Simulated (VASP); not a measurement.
# MgZrH4 (P3m1) in VASP: notebook, part 2 of 2

VASP 6.6.1.

### Step 4. Single point, PBE

Contents of INCAR:

```
PREC = Accurate
ENCUT = 600
EDIFF = 1E-6
ISMEAR = 0
SIGMA = 0.1
LREAL = False
LASPH = True
NELM = 120
ALGO = Normal
ISIF = 2
LWAVE = False
LCHARG = False
GGA = PE
NBANDS = 18
GGA_COMPAT = False
```

Contents of KPOINTS:

```
regular mesh
0
Gamma
  6 6 4
```

Contents of POSCAR:

```
MgZrH4
1.0
    3.3534264487      0.0000000000      0.0000000000
   -1.6767132244      2.9041524943      0.0000000000
    0.0000000000      0.0000000000      5.9650371004
Mg Zr H
1 1 4
Direct
    0.6666666667      0.3333333333      0.2626487346
    0.3333333333      0.6666666667      0.7467745416
    0.6666666667      0.3333333333      0.5926950102
    0.0000000000      0.0000000000      0.7775216248
    0.3333333333      0.6666666667      0.3977738697
    0.6666666667      0.3333333333      0.9191202792
```

Potentials or basis: VASP PAW PBE potentials, release 64 (Mg, Zr_sv, H).

On the command line:

```bash
cat potpaw_PBE.64/Mg/POTCAR potpaw_PBE.64/Zr_sv/POTCAR potpaw_PBE.64/H/POTCAR > POTCAR
mpirun -np 1 vasp_std > vasp.out
```

OUTCAR:

```text
PREC = Accurate
   ENCUT = 600
   EDIFF = 1E-6
   ISMEAR = 0
   LREAL = False
   LASPH = True
   NELM = 120
   ISIF = 2
   GGA = PE

 ion  position               nearest neighbor table
   1  0.667  0.333  0.263-   3 1.97   6 2.05   5 2.10   5 2.10   5 2.10   2 3.48   2 3.48   2 3.48
                             2 3.64   2 3.64   2 3.64
   2  0.333  0.667  0.747-   4 1.94   4 1.94   4 1.94   5 2.08   3 2.14   3 2.14   3 2.14   6 2.19
                             6 2.19   6 2.19   1 3.48   1 3.48   1 3.48   1 3.64   1 3.64   1 3.64
   3  0.667  0.333  0.593-   1 1.97   2 2.14   2 2.14   2 2.14
   4  0.000  0.000  0.778-   2 1.94   2 1.94   2 1.94
   5  0.333  0.667  0.398-   2 2.08   1 2.10   1 2.10   1 2.10
   6  0.667  0.333  0.919-   1 2.05   2 2.19   2 2.19   2 2.19

  LATTYP: Found a hexagonal cell.
 ALAT       =     3.3534264487
 C/A-ratio  =     1.7787887081

  Lattice vectors:

 A1 = (   3.3534264487,   0.0000000000,   0.0000000000)
 A2 = (  -1.6767132244,   2.9041524943,   0.0000000000)
 A3 = (   0.0000000000,   0.0000000000,   5.9650371004)

Analysis of symmetry for initial positions (statically):
[... 187 lines left out ...]

 k-point     1 :       0.0000    0.0000    0.0000
  band No.  band energies     occupation
      1     -44.0054      2.00000
      2     -22.0442      2.00000
      3     -21.8373      2.00000
      4     -21.8373      2.00000
      5      -4.6045      2.00000
      6      -1.7161      2.00000
[... 481 lines left out ...]
      5      -0.7482      2.00000
      6      -0.0814      2.00000
[... 10 lines left out ...]
     17      12.8143      0.00000
     18      13.8190      0.00000

------------------------ aborting loop because EDIFF is reached ----------------------------------------

  FORCE on cell =-STRESS in cart. coord.  units (eV):
  Direction    XX          YY          ZZ          XY          YZ          ZX
  --------------------------------------------------------------------------------------
  -------------------------------------------------------------------------------------
  Total       -0.1293885     -0.1293885     -0.2898893      0.0000000      0.0000000     -0.0000000
  in kB       -3.5684923     -3.5684923     -7.9950552      0.0000000      0.0000000     -0.0000000
  external PRESSURE =      -5.0440132 kB  Pullay stress =       0.0000000 kB

 VOLUME and BASIS-vectors are now :
 -----------------------------------------------------------------------------
  energy-cutoff  :      600.00
  volume of cell :       58.09
      direct lattice vectors                 reciprocal lattice vectors
     3.353426449  0.000000000  0.000000000     0.298202455  0.172167268  0.000000000
    -1.676713224  2.904152494  0.000000000     0.000000000  0.344334535  0.000000000
     0.000000000  0.000000000  5.965037100     0.000000000  0.000000000  0.167643551

 POSITION                                       TOTAL-FORCE (eV/Angst)
 -----------------------------------------------------------------------------------
      1.67671      0.96805      1.56671        -0.000000      0.000000     -0.055341
     -0.00000      1.93610      4.45454         0.000000     -0.000000     -0.143345
      1.67671      0.96805      3.53545        -0.000000      0.000000      0.002482
      0.00000      0.00000      4.63795        -0.000000      0.000000      0.142550
     -0.00000      1.93610      2.37274        -0.000000      0.000000     -0.031900
      1.67671      0.96805      5.48259        -0.000000      0.000000      0.085554
 -----------------------------------------------------------------------------------
    total drift:                                0.000000     -0.000000     -0.000215

  FREE ENERGIE OF THE ION-ELECTRON SYSTEM (eV)
  ---------------------------------------------------
  free  energy   TOTEN  =       -24.5547447601 eV

  energy  without entropy=      -24.5466673830  energy(sigma->0) =      -24.55070607
```

It took 25 s on 1 thread of Intel Xeon 8481C, shared host; peak memory 0.2 GiB.

What came out:

```yaml
Free_energy: -24.5547 eV
Pressure: -0.5 GPa
Largest_force: 0.143 eV/Å
Band_gap_on_the_k_mesh: zero (bands 9 and 10 overlap by 0.71 eV)
```

Forces in eV/Å, atoms in the order of the input:
```
Mg   0.000  0.000 -0.055
Zr   0.000  0.000 -0.143
H    0.000  0.000  0.002
H    0.000  0.000  0.143
H    0.000  0.000 -0.032
H    0.000  0.000  0.086
```

Levels at points of the mesh, in eV from the Fermi level:
```csv
k point,band 7,band 8,band 9,band 10,band 11,band 12
"(0.00, 0.00, 0.00)",-5.04,-1.32,-0.47,-0.47,1.72,2.08
"(0.50, 0.00, 0.00)",-5.53,-5.16,-0.03,0.55,1.14,2.88
"(0.00, 0.00, 0.50)",-4.01,-2.00,-0.47,-0.47,0.51,2.04
"(0.50, 0.00, 0.50)",-5.63,-5.12,-0.62,1.04,1.10,2.56
```

Caveat: the k points lie up to 0.36 Å⁻¹ apart, too coarse for converged energies and pressures of a metal.

### Step 5. Overview

| task | cell | k mesh | smearing | gap on the mesh (eV) | pressure (GPa) | largest force (eV/Å) |
| --- | --- | --- | --- | --- | --- | --- |
| single point | a = 3.353, b = 3.353, c = 5.965 Å, angles 90.0, 90.0, 120.0°, 6 atoms, atomic positions A | 3 × 3 × 3 | gaussian 0.15 eV | none | 0.0 | 0.05 |
| relaxation of cell and atoms | relaxed from a = 2.443, b = 2.443, c = 16.753 Å, angles 90.0, 90.0, 120.0°, 6 atoms, atomic positions B | 5 × 5 × 1 | gaussian 0.15 eV | 0.28 | - | 0.07 |
| single point | a = 3.353, b = 3.353, c = 5.965 Å, angles 90.0, 90.0, 120.0°, 6 atoms, atomic positions A | 6 × 6 × 4 | gaussian 0.1 eV | none | -0.5 | 0.14 |

Alike in all rows: level PBE; potentials or basis VASP PAW PBE potentials, release 64 (Mg, Zr_sv, H); no spin polarisation; cutoff (eV) 600.

Caveats: all runs use coarse meshes; there is no dipole correction, which matters where the two faces differ (at least some runs); the relaxation moved the vacuum too, so the length across it says nothing of the material (at least some runs); the relaxation stopped at a loose force limit of 0.08 eV/Å, so its end isn't a converged minimum (at least some runs).

Absolute energies hang on the potentials; compare differences alone.
